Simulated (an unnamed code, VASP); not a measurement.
# One calculation of Al16HO24, two programs

```
CELL_PARAMETERS angstrom
-11.79280 0.00000 0.00000
0.00000 -5.81495 0.00000
-1.36444 0.00000 5.44686
ATOMIC_POSITIONS crystal
Al 0.58951 0.25020 0.20721
Al 0.40672 0.25028 0.80092
Al 0.84276 0.25019 0.32535
Al 0.15571 0.25024 0.69028
Al 0.09093 0.00018 0.21007
Al 0.90776 0.99367 0.80347
Al 0.33982 0.00147 0.32298
Al 0.65609 0.00420 0.68291
Al 0.58593 0.75022 0.21625
Al 0.40752 0.75028 0.80289
Al 0.84175 0.75024 0.32308
Al 0.15995 0.75023 0.68973
Al 0.09089 0.50030 0.21007
Al 0.90779 0.50682 0.80339
Al 0.33981 0.49901 0.32299
Al 0.65611 0.49634 0.68291
O 0.66100 0.25030 0.89476
O 0.33642 0.25024 0.11402
O 0.99261 0.25024 0.75221
O 0.00530 0.25020 0.26364
O 0.32587 0.25025 0.56989
O 0.67051 0.25023 0.43906
O 0.16416 0.00109 0.89770
O 0.83753 0.00354 0.11959
O 0.49373 0.00059 0.74834
O 0.50272 0.00172 0.26239
O 0.82510 0.00315 0.56978
O 0.17289 0.00082 0.44041
O 0.65454 0.75031 0.89780
O 0.33655 0.75024 0.11561
O 0.00071 0.75025 0.74600
O 0.00428 0.75027 0.26244
O 0.32703 0.75024 0.57040
O 0.67128 0.75021 0.43965
O 0.16414 0.49937 0.89770
O 0.83767 0.49687 0.11961
O 0.49374 0.49996 0.74835
O 0.50271 0.49870 0.26240
O 0.82512 0.49720 0.56970
O 0.17287 0.49968 0.44039
H 0.79014 0.75062 0.87854
```

Alike in both runs: functional PBE; k mesh 1 × 3 × 3; occupations fermi-dirac, width 0.05 eV; collinear spin.

The unnamed code relaxed the structure, and its values are those at the end. VASP's run is a single point on that final structure, the one shown.

```csv
,VASP,unnamed code
version,VASP 6.6.1,unnamed code
potentials or method,"VASP PAW PBE potentials, release 64 (Al, O, H)","scalar-relativistic, plane waves, PAW"
plane-wave cutoff (eV),520,420
valence electrons in the cell,193,193
```

The unnamed code gave:

```
rms of the force components (eV/Å)                            : 0.010
net moment per atom (μB)                                      : 0.02
size of the moment on the site where the two differ most (μB) : 0.34
```

What did VASP give for the same quantities?

rms of the force components (eV/Å): 0.010; net moment per atom (μB): 0.02; size of the moment on the site where the two differ most (μB): 0.26.

Site moments also hang on the region over which each program counts them.

Time and hardware:

|  | unnamed code | VASP |
| --- | --- | --- |
| wall time | 129 s | not given |
| run on | 4 threads | 1 core |
| processor | Arm Neoverse V2 | virtual AMD Turin |
| launch command | `dft run input.yaml --threads 4 --pin off --max-ram 10240MiB --backend cpu --events-out ev --progress --plain --runs-dir out` | `mpirun -np 1 vasp_std > vasp.out` |

Each run was timed once on a shared host, so it is rough. The unnamed code's time covers its whole relaxation, of 11 steps. The unnamed code was a development build.
